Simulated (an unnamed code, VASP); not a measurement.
# AgCl: VASP beside the unnamed code

INCAR

```
  PREC = Accurate
  ENCUT = 520
  EDIFF = 1E-8
  ISMEAR = -1
  SIGMA = 0.01
  LREAL = False
  LASPH = True
  NELM = 60
  ALGO = Normal
  ISIF = 2
  LWAVE = False
  LCHARG = False
  GGA = PS
  LEFG = True
  NBANDS = 16
```

File KPOINTS:

```
Automatic mesh
0
Gamma
  9 9 9
```

File POSCAR:

```
AgCl
1.0
    3.4051147197      0.0000000000      0.0000000000
    0.0000000000      3.4051147197      0.0000000000
    0.0000000000      0.0000000000      3.4051147197
Ag Cl
1 1
Direct
    0.0000000000      0.0000000000      0.0000000000
    0.5000000000      0.5000000000      0.5000000000
```

Input for the unnamed code:

```yaml
crystal:
  lattice:
    - [3.4051147197, 0.0, 0.0]
    - [0.0, 3.4051147197, 0.0]
    - [0.0, 0.0, 3.4051147197]
  atoms:
    - { symbol: Ag, position: [0.0, 0.0, 0.0] }
    - { symbol: Cl, position: [0.5, 0.5, 0.5] }
kpoints:
  mp_grid: { grid: [9, 9, 9] }
scf:
  occupations: { method: fermi_dirac, width: 0.01 }
hamiltonian:
  xc: pbesol
  pseudopotentials: { kind: paw }
output:
  forces: true
  stress: true
  eigenvalues: true
  efg: { contact_densities: true }
```

Change from the starting cell: volume scaled by 0.975, PAW files.

Alike in both runs: task electric field gradients; functional PBEsol; k mesh 9 × 9 × 9; occupations fermi-dirac, width 0.01 eV; no spin polarisation.

|  | VASP | unnamed code |
| --- | --- | --- |
| version | VASP 6.6.1 | unnamed code |
| potentials or method | VASP PAW PBE potentials, release 64 (Ag, Cl) | PAW with the unnamed code's default frozen-core files, scalar-relativistic |
| plane-wave cutoff (eV) | 520 | 420 |
| valence electrons in the cell | 18 | 26 |

The unnamed code gave:

| Item | Value |
| --- | --- |
| gap on the k mesh at the Fermi level (eV) | 0.45 |
| pressure (GPa) | -3.6 |

Question: Which values does VASP return?

Answer: gap on the k mesh at the Fermi level (eV): 0.45; pressure (GPa): -3.7.

VASP's potentials were made for PBE, not for PBEsol. The functional is the same, so the differences come from potentials, cutoffs and numerics. VASP's potentials hold 18 valence electrons a cell and the unnamed code's 26, so a difference there can come from the potentials and not from the codes.

Run times:

- unnamed code: 2.5 s of wall time on 1 thread of an Arm Neoverse V2, started by `dft run input.yaml --threads 1 --pin off --max-ram 3072MiB --backend cpu --events-out ev --progress --plain --runs-dir out`.

Each time is that of a single run on a shared host, so it is rough. A run may also have computed things that aren't shown. The unnamed code was a development build. These times show the scale of the cost.
